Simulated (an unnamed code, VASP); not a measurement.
# Hf36N: VASP beside the unnamed code

```
Hf N
1.0
     9.61694    0.00000    0.00000
    -4.80847    8.32851    0.00000
     0.00000    0.00000   10.12154
Hf N
36 1
Direct
  0.10972 0.22119 0.12487
  0.22280 0.11309 0.37386
  0.11314 0.22286 0.62700
  0.22100 0.10944 0.87590
  0.10972 0.55530 0.12623
  0.22277 0.44228 0.37388
  0.10982 0.55560 0.62743
  0.22104 0.44415 0.87592
  0.10968 0.88706 0.12616
  0.22095 0.77678 0.37503
  0.10976 0.88677 0.62737
  0.22187 0.77724 0.87591
  0.44408 0.22098 0.12482
  0.55545 0.10971 0.37346
  0.44239 0.22296 0.62693
  0.55538 0.10983 0.87458
  0.44403 0.55577 0.12481
  0.55192 0.44233 0.37370
  0.44242 0.55202 0.62692
  0.55554 0.44410 0.87596
  0.44340 0.88810 0.12496
  0.55543 0.77837 0.37339
  0.44418 0.88839 0.62572
  0.55538 0.77819 0.87457
  0.77717 0.22196 0.12501
  0.88686 0.10976 0.37333
  0.77687 0.22089 0.62568
  0.88701 0.10987 0.87473
  0.77828 0.55554 0.12607
  0.88835 0.44434 0.37517
  0.77826 0.55545 0.62736
  0.88792 0.44337 0.87580
  0.77717 0.88791 0.12494
  0.88836 0.77675 0.37512
  0.77683 0.88857 0.62564
  0.88790 0.77727 0.87573
  0.33257 0.33258 0.50037
```

Alike in both runs: task single point; functional PBE; k mesh 3 × 3 × 3; occupations methfessel-paxton of order 1, width 0.1 eV; no spin polarisation.

|  | VASP | unnamed code |
| --- | --- | --- |
| version | VASP 6.6.1 | unnamed code |
| potentials or method | VASP PAW PBE potentials, release 64 (Hf_pv, N) | plane-wave PAW DFT |
| plane-wave cutoff (eV) | 520 | 420 |
| valence electrons in the cell | 365 | 941 |

The unnamed code gave:

```
rms of the force components (eV/Å) : 0.033
```

Problem. Which values does VASP return?

Solution. rms of the force components (eV/Å): 0.032.

Atom by atom the forces differ by 0.016 eV/Å (rms over components). With one functional, cell and mesh, what is left measures potentials, basis and numerics. VASP's potentials hold 365 valence electrons a cell and the unnamed code's 941, so a difference there can come from the potentials and not from the codes.

Neither program's run includes spin-orbit coupling.

Time and hardware:

- unnamed code: 16 s of wall time on 1 NVIDIA H100 GPU, with 2 threads of an AMD EPYC 7R13 (Zen 3).

Each run was timed once on a shared host, so it is rough. A time includes anything else that the run computed. The unnamed code was a development build. These times show the scale of the cost.
